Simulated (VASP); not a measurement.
Runs of VASP 6.6.1 on Na. The structure is that of space group P6_3/mmc (No. 194), or close to it. The cells are those of the table. This isn't the form of Na at room conditions, which is bcc.

| cell | gap on the mesh (eV) | pressure (GPa) |
| --- | --- | --- |
| a = 3.912, b = 3.912, c = 6.391 Å, angles 90.0, 90.0, 120.0°, 2 atoms | none | (a) |
| a = 3.865, b = 3.865, c = 6.314 Å, angles 90.0, 90.0, 120.0°, 2 atoms | none | -0.7 |
| a = 3.610, b = 3.610, c = 5.897 Å, angles 90.0, 90.0, 120.0°, 2 atoms | none | 0.8 |
| a = 3.716, b = 3.716, c = 6.071 Å, angles 90.0, 90.0, 120.0°, 2 atoms | none | 0.1 |

Alike in all rows: task single point; level PBEsol; potentials or basis VASP PAW PBE potentials, release 64 (Na_pv); no spin polarisation; k mesh 9 × 9 × 5; cutoff (eV) 500; smearing fermi-dirac 0.15 eV.

**Question.** Estimate the missing entries.

**Answer.** (a) -0.8.

Caveats: the PAW data sets were made with another functional, which shifts forces and pressure a little.

A gap of «none» marks levels without a gap at the run's occupations.

Cost: 4 timed runs behind this (PBEsol single point; inputs of 2 atoms) needed 13 to 19 s of wall time each, on one MPI rank of Intel Xeon (Emerald Rapids) or Intel Xeon 8481C. Launch command: `mpirun -np 1 vasp_std > vasp.out`. The hosts were shared with other jobs.
